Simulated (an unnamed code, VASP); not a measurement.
CaSe in VASP and in the unnamed code

Contents of INCAR:

```
ALGO = Normal
EDIFF = 1E-6
ENCUT = 500
GGA = PS
GGA_COMPAT = False
ISIF = 2
ISMEAR = 0
LASPH = True
LCHARG = True
LELF = True
LREAL = False
LVHAR = True
LWAVE = False
NBANDS = 15
NELM = 120
PREC = Accurate
SIGMA = 0.02
```

Contents of KPOINTS:

```
k-points
0
Gamma
  6 6 6
```

File POSCAR:

```
CaSe
1.0
    0.0000000000      3.3860970000      3.3860970000
    3.3860970000      0.0000000000      3.3860970000
    3.3860970000      3.3860970000      0.0000000000
Ca Se
1 1
Direct
    0.0000000000      0.0000000000      0.0000000000
    0.7500000000      0.7500000000      0.7500000000
```

Input for the unnamed code:

```yaml
crystal:
  lattice:
    - [0.0, 3.386097, 3.386097]
    - [3.386097, 0.0, 3.386097]
    - [3.386097, 3.386097, 0.0]
  atoms:
    - { symbol: Ca, position: [0.0, 0.0, 0.0] }
    - { symbol: Se, position: [0.75, 0.75, 0.75] }
basis:
  ecutwfc: 420
kpoints:
  mp_grid: { grid: [6, 6, 6] }
hamiltonian:
  xc: pbesol
scf:
  occupations: { method: gaussian, width: 0.02 }
output:
  forces: true
  stress: true
  eigenvalues: true
  populations: true
```

Alike in both runs: task single point; functional PBEsol; k mesh 6 × 6 × 6; occupations gaussian, width 0.02 eV; no spin polarisation.

```csv
,VASP,unnamed code
version,VASP 6.6.1,unnamed code
potentials or method,"VASP PAW PBE potentials, release 64 (Ca_sv, Se), cutoff 500 eV","scalar-relativistic, plane waves, PAW"
valence electrons in the cell,16,26
```

```tsv
	VASP	unnamed code	unnamed code less VASP
gap on the k mesh at the Fermi level (eV)	2.78	2.78	-0.001
least direct gap on the mesh (eV)	2.84	2.84	-0.002
pressure (GPa)	-3.3	-3.3	-0.08
```

VASP's potentials were made for PBE, not for PBEsol. With one functional, cell and mesh, what is left measures potentials, basis and numerics. VASP's potentials hold 16 valence electrons a cell and the unnamed code's 26, so a difference there can come from the potentials and not from the codes.

Run times:

- unnamed code: 6 s of wall time on 1 thread (processor not recorded), started by `dft run input.yaml --threads 1 --pin off --max-ram 1331MiB --backend cpu --events-out ev --progress --plain --runs-dir out`.

Each run was timed once on a host shared with other jobs, which can slow it. A time includes anything else that the run computed. The unnamed code was a development build. These times show the scale of the cost.
